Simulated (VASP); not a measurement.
# Cu2O (Pn-3m) in VASP: single point with HF

Aim: the single point of Cu2O with HF.

Program: VASP 6.6.1. These are calculated values, not measurements. Logs are shortened: lines on timing, memory, paths and dates and some standing lists are left out, and cuts for length are marked.

## Step 1: The cell of the first run

The structure is cubic, space group Pn-3m (No. 224). The conventional cell has a = 4.246 Å, b = 4.246 Å, c = 4.246 Å, α = 90.00°, β = 90.00°, γ = 90.00°. Within 2.4 Å of Cu (site symmetry -3m) lie 2 O at 1.84 Å. O (site symmetry -43m) has 4 Cu at 1.84 Å within 2.4 Å.

## Step 2: Single point, HF

File POSCAR:

```
Cu2O
1.0
    4.2460810752      0.0000000000      0.0000000000
    0.0000000000      4.2460810752      0.0000000000
    0.0000000000      0.0000000000      4.2460810752
Cu O
4 2
Direct
    0.2500000000      0.2500000000      0.2500000000
    0.2500000000      0.7500000000      0.7500000000
    0.7500000000      0.7500000000      0.2500000000
    0.7500000000      0.2500000000      0.7500000000
    0.0000000000      0.0000000000      0.0000000000
    0.5000000000      0.5000000000      0.5000000000
```

File INCAR.step1:

```
SYSTEM = Cu2O
PREC = Accurate
ENCUT = 520
EDIFF = 1E-5
ISMEAR = 0
SIGMA = 0.01
LREAL = .False.
LASPH = .True.
NELM = 120
ALGO = Normal
ISIF = 2
LWAVE = .True.
LCHARG = .False.
GGA = PE
NBANDS = 37
GGA_COMPAT = .False.
KPAR = 4
```

File INCAR.step2:

```
SYSTEM = Cu2O
PREC = Accurate
ENCUT = 520
EDIFF = 1E-6
ISMEAR = 0
SIGMA = 0.01
LREAL = .False.
LASPH = .True.
NELM = 120
ALGO = Normal
ISIF = 2
LWAVE = .False.
LCHARG = .False.
GGA = PE
LHFCALC = .True.
AEXX = 1.0
ALDAC = 0.0
AGGAC = 0.0
PRECFOCK = Normal
ISTART = 1
NBANDS = 37
GGA_COMPAT = .False.
KPAR = 4
```

File KPOINTS:

```
Automatic mesh
0
Gamma
  4 4 4
  0 0 0
```

Potentials or basis: VASP PAW PBE potentials, release 64 (Cu, O).

The run is started by

```bash
cat potpaw_PBE.64/Cu/POTCAR potpaw_PBE.64/O/POTCAR > POTCAR
cp INCAR.step1 INCAR
mpirun -np 4 vasp_std > vasp.out
cp INCAR.step2 INCAR
mpirun -np 4 vasp_std > vasp.out
```

OUTCAR:

```text
SYSTEM = Cu2O
   PREC = Accurate
   ENCUT = 520
   EDIFF = 1E-6
   ISMEAR = 0
   LREAL = .False.
   LASPH = .True.
   NELM = 120
   ISIF = 2
   GGA = PE
   LHFCALC = .True.
   AEXX = 1.0
   PRECFOCK = Normal
   ISTART = 1

 ion  position               nearest neighbor table
   1  0.250  0.250  0.250-   5 1.84   6 1.84
   2  0.250  0.750  0.750-   5 1.84   6 1.84
   3  0.750  0.750  0.250-   5 1.84   6 1.84
   4  0.750  0.250  0.750-   5 1.84   6 1.84
   5  0.000  0.000  0.000-   1 1.84   2 1.84   3 1.84   4 1.84
   6  0.500  0.500  0.500-   1 1.84   2 1.84   3 1.84   4 1.84

  LATTYP: Found a simple cubic cell.
 ALAT       =     4.2460810752

  Lattice vectors:

 A1 = (   4.2460810752,   0.0000000000,   0.0000000000)
 A2 = (   0.0000000000,   4.2460810752,   0.0000000000)
 A3 = (   0.0000000000,   0.0000000000,   4.2460810752)

Analysis of symmetry for initial positions (statically):
=====================================================================
 Subroutine PRICEL returns:
 Original cell was already a primitive cell.

 Routine SETGRP: Setting up the symmetry group for a
 simple cubic supercell.

 Subroutine GETGRP returns: Found 48 space group operations
 (whereof 24 operations were pure point group operations)
 out of a pool of 48 trial point group operations.

The static configuration has the point symmetry T_d .
 The point group associated with its full space group is O_h .

Analysis of symmetry for dynamics (positions and initial velocities):
=====================================================================
 Subroutine PRICEL returns:
 Original cell was already a primitive cell.

 Routine SETGRP: Setting up the symmetry group for a
 simple cubic supercell.

 Subroutine GETGRP returns: Found 48 space group operations
 (whereof 24 operations were pure point group operations)
 out of a pool of 48 trial point group operations.

The dynamic configuration has the point symmetry T_d .
 The point group associated with its full space group is O_h .

 Subroutine INISYM returns: Found 48 space group operations
 (whereof 24 operations are pure point group operations),
 and found     1 'primitive' translations

----------------------------------------------------------------------------------------

                                     Primitive cell

  volume of cell :      76.5535

  direct lattice vectors                    reciprocal lattice vectors
     4.246081075  0.000000000  0.000000000     0.235511283  0.000000000  0.000000000
     0.000000000  4.246081075  0.000000000     0.000000000  0.235511283  0.000000000
     0.000000000  0.000000000  4.246081075     0.000000000  0.000000000  0.235511283

  length of vectors
     4.246081075  4.246081075  4.246081075     0.235511283  0.235511283  0.235511283

  position of ions in fractional coordinates (direct lattice)
     0.250000000  0.250000000  0.250000000
     0.250000000  0.750000000  0.750000000
     0.750000000  0.750000000  0.250000000
     0.750000000  0.250000000  0.750000000
     0.000000000  0.000000000  0.000000000
     0.500000000  0.500000000  0.500000000

  ion indices of the primitive-cell ions
   primitive index   ion index
                 1           1
                 2           2
                 3           3
                 4           4
                 5           5
                 6           6

----------------------------------------------------------------------------------------

 KPOINTS: Automatic mesh

Automatic generation of k-mesh.
 Grid dimensions read from file:
 generate k-points for:    4    4    4

 Generating k-lattice:

  Cartesian coordinates                     Fractional coordinates (reciprocal lattice)
     0.058877821  0.000000000  0.000000000     0.250000000  0.000000000  0.000000000
     0.000000000  0.058877821  0.000000000     0.000000000  0.250000000  0.000000000
     0.000000000  0.000000000  0.058877821     0.000000000  0.000000000  0.250000000

  Length of vectors
     0.058877821  0.058877821  0.058877821

  Shift w.r.t. Gamma in fractional coordinates (k-lattice)
     0.000000000  0.000000000  0.000000000

 Subroutine IBZKPT returns following result:
 ===========================================

 Found     10 irreducible k-points:

 Following reciprocal coordinates:
            Coordinates               Weight
  0.000000  0.000000  0.000000      1.000000
  0.250000  0.000000  0.000000      6.000000
  0.500000  0.000000  0.000000      3.000000
  0.250000  0.250000  0.000000     12.000000
  0.500000  0.250000  0.000000     12.000000
  0.500000  0.500000  0.000000      3.000000
  0.250000  0.250000  0.250000      8.000000
  0.500000  0.250000  0.250000     12.000000
  0.500000  0.500000  0.250000      6.000000
  0.500000  0.500000  0.500000      1.000000
   k-points           NKPTS =     10   k-points in BZ     NKDIM =     64   number of bands    NBANDS=     37
   number of dos      NEDOS =    301   number of ions     NIONS =      6
   total plane-waves  NPLWV =  32768
   dimension x,y,z NGX =    32 NGY =   32 NGZ =   32
   dimension x,y,z NGXF=    64 NGYF=   64 NGZF=   64
   ions per type =               4   2
   NGX,Y,Z   is equivalent  to a cutoff of  12.53, 12.53, 12.53 a.u.
   NGXF,Y,Z  is equivalent  to a cutoff of  25.06, 25.06, 25.06 a.u.
 SYSTEM =  Cu2O
   PREC   = accura    normal or accurate (medium, high low for compatibility)
   ISTART =      1    job   : 0-new  1-cont  2-samecut
   ICHARG =      0    charge: 1-file 2-atom 10-const
   ISPIN  =      1    spin polarized calculation?
   LNONCOLLINEAR =      F non collinear calculations
   LSORBIT =      F    spin-orbit coupling
   LASPH  =      T    aspherical Exc in radial PAW
   ENCUT  =  520.0 eV  38.22 Ry    6.18 a.u.   7.89  7.89  7.89*2*pi/ulx,y,z
   NELM   =    120;   NELMIN=  2; NELMDL=  0     # of ELM steps
   EDIFF  = 0.1E-05   stopping-criterion for ELM
   LREAL  =      F    real-space projection
   EDIFFG = 0.1E-04   stopping-criterion for IOM
   NSW    =      0    number of steps for IOM
   IBRION =     -1    ionic relax: 0-MD 1-quasi-New 2-CG
   NFREE  =      0    steps in history (QN), initial steepest desc. (CG)
   ISIF   =      2    stress and relaxation
   ISYM   =      3    0-nonsym 1-usesym 2-fastsym
   POTIM  = 0.5000    time-step for ionic-motion
   TEBEG  =    0.0;   TEEND  =   0.0 temperature during run
   PSTRESS=    0.0 pullay stress
   NELECT =      56.0000    total number of electrons
   NUPDOWN=      -1.0000    fix difference up-down
   EMIN   =  10.00;   EMAX   =-10.00  energy-range for DOS
   EFERMI =   0.00;   METHOD = LEGACY
   ISMEAR =     0;   SIGMA  =   0.01  broadening in eV -4-tet -1-fermi 0-gaus
   EFERMI_NEDOS =   21; number of points for ismear=-14 and -15
   IALGO  =     38    algorithm
   IMIX   =      1    mixing-type and parameters
     AMIX     =   0.40;   BMIX     =  1.00
     AMIX_MAG =   1.60;   BMIX_MAG =  1.00
  volume/ion in A,a.u.               =      12.76        86.10
  Fermi-wavevector in a.u.,A,eV,Ry     =   1.475081  2.787499 29.604429  2.175864
  Thomas-Fermi vector in A             =   2.589774
   LORBIT       =      0    0 simple, 1 ext, 2 COOP (PROOUT), +10 PAW based schemes
   GGA     = PE    functional components
   LHFCALC =     T    Hartree Fock is set to
   PRECFOCK=normal    Normal, Fast or Accurate (Low or Medium for compatibility)
   ENCUT4O =  -1.0   cutoff for four orbital integrals eV
   NKREDX  =     1    reduce k-point grid by
   NKREDY  =     1    reduce k-point grid by
   NKREDZ  =     1    reduce k-point grid by
   AEXX    =    1.0000 exact exchange contribution
   HFSCREEN=    0.0000 screening length (either q_TF or 0.3 A-1)
   HFSCREENC=   0.0000 screening length for correlation (either q_TF or 0.3 A-1)
   ENCUTFOCK=  -1.0 apply spherical cutoff to Coloumb kernel
   IVDW    =     0    specifies the selected vdW correction
   LEPSILON=     F    determine dielectric tensor
   LRPA    =     F    only Hartree local field effects (RPA)
 non-spin polarized calculation
 Gauss-broadening in eV      SIGMA  =   0.01
  energy-cutoff  :      520.00
  volume of cell :       76.55
 maximum number of plane-waves:      2103
 NGX is ok and might be reduce to    32

 number of electron      56.0000122 magnetization

 Free energy of the ion-electron system (eV)
  ---------------------------------------------------
  ext. energy  EPLUGINS =         0.00000000
  ---------------------------------------------------
  free energy    TOTEN  =       -50.29564243 eV

  energy without entropy =      -50.29564243  energy(sigma->0) =      -50.29564243

 E-fermi :   0.0987     XC(G=0):   0.0000

 val. band max:        0.0026547831   @ k =   0.0000   0.0000   0.0000
 cond. band min:      10.5019625030   @ k =   0.0000   0.0000   0.0000
 fundamental gap:     10.4993077199
 Fermi energy:         0.0987107911

 k-point     1 :       0.0000    0.0000    0.0000
  band No.  band energies     occupation
      1     -25.9208      2.00000
      2     -25.0275      2.00000
      3      -8.8506      2.00000
      4      -8.8506      2.00000
      5      -8.8506      2.00000
      6      -6.0389      2.00000
[... 29 lines left out ...]
     36      20.3213      0.00000
     37      20.3213      0.00000

 k-point     2 :       0.2500    0.0000    0.0000
  band No.  band energies     occupation
      1     -25.7892      2.00000
      2     -25.1575      2.00000
      3      -8.5350      2.00000
      4      -8.5350      2.00000
      5      -8.5294      2.00000
      6      -6.6033      2.00000
[... 29 lines left out ...]
     36      20.0569      0.00000
     37      20.0569      0.00000

 k-point     3 :       0.5000    0.0000    0.0000
  band No.  band energies     occupation
      1     -25.4729      2.00000
      2     -25.4729      2.00000
      3      -7.6922      2.00000
      4      -7.6922      2.00000
      5      -7.6758      2.00000
      6      -7.6758      2.00000
[... 29 lines left out ...]
     36      19.6204      0.00000
     37      20.4577      0.00000

 k-point     4 :       0.2500    0.2500    0.0000
  band No.  band energies     occupation
      1     -25.6913      2.00000
      2     -25.2440      2.00000
      3      -8.5795      2.00000
      4      -8.2936      2.00000
      5      -8.0248      2.00000
      6      -7.1457      2.00000
[... 29 lines left out ...]
     36      19.4589      0.00000
     37      21.6165      0.00000

 k-point     5 :       0.5000    0.2500    0.0000
  band No.  band energies     occupation
      1     -25.4619      2.00000
      2     -25.4619      2.00000
      3      -8.0849      2.00000
      4      -8.0849      2.00000
      5      -7.6162      2.00000
      6      -7.6162      2.00000
[... 29 lines left out ...]
     36      18.7617      0.00000
     37      22.9590      0.00000

 k-point     6 :       0.5000    0.5000    0.0000
  band No.  band energies     occupation
      1     -25.4507      2.00000
      2     -25.4507      2.00000
      3      -8.2527      2.00000
      4      -8.2527      2.00000
      5      -7.5996      2.00000
      6      -7.5996      2.00000
[... 29 lines left out ...]
     36      19.1550      0.00000
     37      22.1891      0.00000

 k-point     7 :       0.2500    0.2500    0.2500
  band No.  band energies     occupation
      1     -25.6484      2.00000
      2     -25.2691      2.00000
      3      -8.4019      2.00000
      4      -8.4019      2.00000
      5      -7.9057      2.00000
      6      -7.1977      2.00000
[... 29 lines left out ...]
     36      21.4614      0.00000
     37      22.3511      0.00000

 k-point     8 :       0.5000    0.2500    0.2500
  band No.  band energies     occupation
      1     -25.5976      2.00000
      2     -25.3020      2.00000
      3      -8.3152      2.00000
      4      -8.1658      2.00000
      5      -8.1571      2.00000
      6      -7.1150      2.00000
[... 29 lines left out ...]
     36      21.6311      0.00000
     37      22.0418      0.00000

 k-point     9 :       0.5000    0.5000    0.2500
  band No.  band energies     occupation
      1     -25.6474      2.00000
      2     -25.2279      2.00000
      3      -8.4304      2.00000
      4      -8.4304      2.00000
      5      -8.2519      2.00000
      6      -6.7970      2.00000
[... 29 lines left out ...]
     36      21.9780      0.00000
     37      22.9331      0.00000

 k-point    10 :       0.5000    0.5000    0.5000
  band No.  band energies     occupation
      1     -25.7220      2.00000
      2     -25.1266      2.00000
      3      -8.5529      2.00000
      4      -8.5529      2.00000
      5      -8.5529      2.00000
      6      -5.9780      2.00000
[... 29 lines left out ...]
     36      20.6965      0.00000
     37      25.9281      0.00000

------------------------ aborting loop because EDIFF is reached ----------------------------------------

  FORCE on cell =-STRESS in cart. coord.  units (eV):
  Direction    XX          YY          ZZ          XY          YZ          ZX
  --------------------------------------------------------------------------------------
  -------------------------------------------------------------------------------------
  Total        7.4341153      7.4341153      7.4341153     -0.0000000     -0.0000000     -0.0000000
  in kB      155.5876158    155.5876158    155.5876158     -0.0000000     -0.0000000     -0.0000000
  external PRESSURE =     155.5876158 kB  Pullay stress =       0.0000000 kB

 VOLUME and BASIS-vectors are now :
 -----------------------------------------------------------------------------
  energy-cutoff  :      520.00
  volume of cell :       76.55
      direct lattice vectors                 reciprocal lattice vectors
     4.246081075  0.000000000  0.000000000     0.235511283  0.000000000  0.000000000
     0.000000000  4.246081075  0.000000000     0.000000000  0.235511283  0.000000000
     0.000000000  0.000000000  4.246081075     0.000000000  0.000000000  0.235511283

 POSITION                                       TOTAL-FORCE (eV/Angst)
 -----------------------------------------------------------------------------------
      1.06152      1.06152      1.06152        -0.000000      0.000000      0.000000
      1.06152      3.18456      3.18456         0.000000     -0.000000      0.000000
      3.18456      3.18456      1.06152         0.000000     -0.000000      0.000000
      3.18456      1.06152      3.18456         0.000000     -0.000000      0.000000
      0.00000      0.00000      0.00000        -0.000000      0.000000     -0.000000
      2.12304      2.12304      2.12304        -0.000000      0.000000     -0.000000
 -----------------------------------------------------------------------------------
    total drift:                               -0.000000     -0.000001      0.000000

  FREE ENERGIE OF THE ION-ELECTRON SYSTEM (eV)
  ---------------------------------------------------
  free  energy   TOTEN  =       -50.2956424303 eV

  energy  without entropy=      -50.2956424303  energy(sigma->0) =      -50.29564243
```

Wall time 37 min (4 MPI ranks of Intel Xeon Platinum 8259CL at 2.50GHz (Skylake/Cascade Lake), shared host); peak memory 0.21 GiB.

Results:

* Free energy: -50.2956 eV
* Pressure: 15.6 GPa
* Band gap on the k mesh: 10.50 eV

Caveat: the cell stands under pressure; the PAW data sets were made with another functional, which shifts forces and pressure a little.
